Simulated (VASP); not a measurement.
Set up this calculation in VASP 6.6.1, as the native input.

| Item | Value |
| --- | --- |
| Task | single point |
| Functional | LDA |
| Potentials or basis | VASP PAW LDA potentials, release 64 (In_d, As) |
| Cutoff | 500 eV |
| k mesh | 10 × 10 × 10 |
| Occupations | gaussian, width 0.02 eV |
| Spin | no spin polarisation |
| Dipole correction | no |
| Further INCAR settings | ALGO = Normal; EDIFF = 1e-06; NBANDS = 16 |

The structure of InAs lies in POSCAR:

```
InAs
1.0
    0.0000000000      2.8218010232      2.8218010232
    2.8218010232      0.0000000000      2.8218010232
    2.8218010232      2.8218010232      0.0000000000
In As
1 1
Direct
    0.0000000000      0.0000000000      0.0000000000
    0.2500000000      0.2500000000      0.2500000000
```

These files were run (other wordings do the same):

INCAR

```
SYSTEM = InAs
PREC = Accurate
ENCUT = 500
EDIFF = 1E-6
ISMEAR = 0
SIGMA = 0.02
LREAL = .FALSE.
LASPH = .TRUE.
NELM = 120
ALGO = Normal
ISIF = 2
LWAVE = .FALSE.
LCHARG = .FALSE.
NBANDS = 16
GGA_COMPAT = .FALSE.
```

KPOINTS

```
regular mesh
0
G
  10 10 10
  0 0 0
```

Potentials or basis: VASP PAW LDA potentials, release 64 (In_d, As).

Launch:

```sh
$ cat potpaw_LDA.64/In_d/POTCAR potpaw_LDA.64/As/POTCAR > POTCAR
$ mpirun -np 1 vasp_std > vasp.out
```

Results of the run:

```
Pressure               : 19.1 GPa
Band gap on the k mesh : 0.66 eV
```

Caveat: the cell stands under pressure; semilocal functionals underestimate gaps, and a narrow one can read as zero; spin-orbit coupling is left out, which moves the levels of the heavy elements.

It took 41 s on 1 thread of AMD EPYC (Zen 3), with other jobs on the host, peak memory 0.14 GiB.
